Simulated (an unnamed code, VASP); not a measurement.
# Two plane-wave programs on SiW3

```
Si W
1.0
    -2.47358    2.47358    2.53867
     2.47358   -2.47358    2.53867
     2.47358    2.47358   -2.53867
Si W
1 3
Direct
  0.00000 0.00000 0.00000
  0.50000 0.50000 0.00000
  0.50000 0.00000 0.50000
  0.00000 0.50000 0.50000
```

Change from the starting cell: strain -0.050 along x and y, -0.025 along z, atoms carried along.

Alike in both runs: task single point; functional PBE; k mesh 14 × 14 × 14; occupations gaussian, width 0.15 eV; no spin polarisation.

|  | VASP | unnamed code |
| --- | --- | --- |
| version | VASP 6.6.1 | unnamed code |
| potentials or method | VASP PAW PBE potentials, release 64 (Si, W_sv) | scalar-relativistic, plane waves, PAW |
| plane-wave cutoff (eV) | 520 | 420 |
| valence electrons in the cell | 46 | 46 |

The unnamed code gave:

```
gap on the k mesh at the Fermi level (eV)                     : none
pressure (GPa)                                                : 32.1
traceless stress, the component that is largest in VASP (GPa) : -9.13
```

Question: Which values does VASP return?

Answer: gap on the k mesh at the Fermi level (eV): none; pressure (GPa): 33.0; traceless stress, the component that is largest in VASP (GPa): -9.35.

A gap of «none» marks a metal or a gap that the smearing closes. Both programs put the cell under a high pressure, so it lies far from rest at this level.

Spin-orbit coupling is off throughout.

How long it took:

|  | VASP | unnamed code |
| --- | --- | --- |
| wall time | not given | 9.2 s |
| run on | 1 core | 2 threads |
| processor | Intel Xeon 6975P-C (Granite Rapids) | Arm Neoverse V2 |
| launch command | `mpirun -np 1 vasp_std > vasp.out` | `dft run input.yaml --threads 2 --pin off --max-ram 5120MiB --backend cpu --events-out ev --progress --plain --runs-dir out` |

Each time is that of a single run on a shared host, so it is rough. A time includes anything else that the run computed. The unnamed code was a development build.
